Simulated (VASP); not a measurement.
## Al8H: relaxation of the atoms with PBEsol

The system is Al8H, a slab with vacuum.

```
CELL_PARAMETERS angstrom
2.83628 0.00000 0.00000
-1.41814 2.45629 0.00000
0.00000 0.00000 35.31376
ATOMIC_POSITIONS crystal
Al 0.33333 0.66667 0.24070
Al 0.00000 0.00000 0.30669
Al 0.66667 0.33333 0.37269
Al 0.00000 0.00000 0.43868
Al 0.33333 0.66667 0.50416
Al 0.00000 0.00000 0.57044
Al 0.66667 0.33333 0.63679
Al 0.00000 0.00000 0.70413
H 0.33333 0.66667 0.67695
```

```json
{"Program": "VASP 6.6.1", "Task": "relaxation of the atoms", "Functional": "PBEsol", "Potentials or basis": "VASP PAW PBE potentials, release 64 (Al, H)", "Cutoff": "450 eV", "k mesh": "12 × 12 × 1, shifted", "Occupations": "gaussian, width 0.1 eV", "Spin": "no spin polarisation", "Dipole correction": "yes", "Atoms held fixed (from 0)": "[0, 1, 2, 3]", "Further INCAR settings": "ALGO = Normal; EDIFF = 1e-07; ISYM = -1; NELMDL = -8; IBRION = 2; EDIFFG = -0.03; NSW = 90"}
```

The energy gained by relaxing is 17.3 meV/atom and the ionic steps are 12. The band gap on the k mesh is zero (an odd number of electrons rules out a gap without spin polarisation).

The path:
| step | energy change (eV) | largest force on free atoms (eV/Å) | pressure (GPa) |
| --- | --- | --- | --- |
| 1 | 0.0000 | 0.9636 | 0.34 |
| 2 | -0.0579 | 0.7028 | 0.15 |
| 3 | -0.1278 | 0.2572 | -0.22 |
| 4 | -0.1287 | 0.3154 | -0.25 |
| 5 | -0.1412 | 0.1897 | -0.33 |
| 6 | -0.1474 | 0.1516 | -0.42 |
| 7 | -0.1510 | 0.1016 | -0.45 |
| 8 | -0.1525 | 0.0808 | -0.47 |
| 9 | -0.1536 | 0.0640 | -0.48 |
| 10 | -0.1554 | 0.0379 | -0.50 |
| 11 | -0.1555 | 0.0427 | -0.50 |
| 12 | -0.1557 | 0.0229 | -0.49 |

Final structure:
```
Al H
1.0
     2.83628    0.00000    0.00000
    -1.41814    2.45629    0.00000
     0.00000    0.00000   35.31376
Al H
8 1
Direct
  0.33333 0.66667 0.24070
  0.00000 0.00000 0.30669
  0.66667 0.33333 0.37269
  0.00000 0.00000 0.43868
  0.33419 0.66581 0.50454
  0.00050 0.99950 0.57086
  0.66617 0.33383 0.63628
  0.00101 0.99899 0.71176
  0.33282 0.66718 0.67138
```

Levels at points of the mesh, in eV from the Fermi level:
```
           k point  band 8  band 9  band 10  band 11  band 12  band 13  band 14  band 15  band 16  band 17
(0.04, 0.04, 0.00)   -5.66   -4.35    -2.72    -1.03     0.61     2.10     3.35     3.96     4.62     4.70
```

Wall time 8.4 min on 4 MPI ranks on Intel(R) Xeon(R) 6975P-C (Granite Rapids), on a shared host, peak memory 0.24 GiB a rank.

Caveat: the PAW data sets were made with another functional, which shifts forces and pressure a little.
